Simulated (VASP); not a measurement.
A run of VASP 6.6.1:

INCAR

```
  ALGO = Normal
  DIPOL = 0.5 0.5 0.500
  EDIFF = 1E-6
  ENCUT = 520
  GGA = PS
  IDIPOL = 3
  ISIF = 2
  ISMEAR = 0
  LASPH = T
  LCHARG = T
  LDIPOL = T
  LELF = T
  LREAL = F
  LVACPOTAV = T
  LVHAR = T
  LWAVE = F
  NBANDS = 35
  NELM = 80
  PREC = Accurate
  SIGMA = 0.1
```

File KPOINTS:

```
k-points
0
Gamma
  12 12 1
```

File POSCAR:

```
Co2PdO4
1.0
    2.8148568970      0.0000000000      0.0000000000
   -1.4074284485      2.4377375808      0.0000000000
    0.0000000000      0.0000000000     22.7808965612
O Co Pd
4 2 1
Direct
    0.0000000000      0.0000000000      0.3316528930
    0.6666666667      0.3333333333      0.4131255246
    0.6666666667      0.3333333333      0.5868742792
    0.3333333333      0.6666666667      0.6683470888
    0.3333333333      0.6666666667      0.3702569627
    0.0000000000      0.0000000000      0.6297433826
    0.6666666667      0.3333333333      0.4999998691
```

Potentials or basis: VASP PAW PBE potentials, release 64 (O, Co, Pd).

The run is started by

```sh
$ cat potpaw_PBE.64/O/POTCAR potpaw_PBE.64/Co/POTCAR potpaw_PBE.64/Pd/POTCAR > POTCAR
$ mpirun -np 1 vasp_std > vasp.out
```

Hardware: 1 thread of Intel(R) Xeon(R) 6975P-C (Granite Rapids) (shared host).

Question: How long does it take, and how much memory?

Answer: Run time: 2 min on 1 thread of Intel(R) Xeon(R) 6975P-C (Granite Rapids), with other jobs on the host, peak memory 0.36 GiB. Counts: scf iterations 30, k points 19.
